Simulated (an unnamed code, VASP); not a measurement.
# Be in VASP and in the unnamed code

```
Be
1.0
     2.51462    0.00000    0.00000
    -1.25731    2.17773    0.00000
     0.00000    0.00000    6.45593
Be
4
Cartesian
  0.0000 1.4518 1.0394
  1.2573 0.7259 4.2674
  0.0000 1.4518 2.1886
  1.2573 0.7259 5.4165
```

Alike in both runs: task single point; functional PBE; k mesh 9 × 9 × 4; occupations gaussian, width 0.1 eV; no spin polarisation.

```csv
,VASP,unnamed code
version,VASP 6.6.1,unnamed code
potentials or method,"VASP PAW PBE potentials, release 64 (Be)","scalar-relativistic, plane waves, PAW"
plane-wave cutoff (eV),520,420
valence electrons in the cell,8,8
```

```csv
,VASP,unnamed code,unnamed code less VASP
gap on the k mesh at the Fermi level (eV),none,none,-
rms of the force components (eV/Å),16.744,16.237,-0.5070
```

Atom by atom the forces differ by 0.507 eV/Å (rms over components). A gap of «none» marks a metal or a gap that the smearing closes. The functional is the same, so the differences come from potentials, cutoffs and numerics.
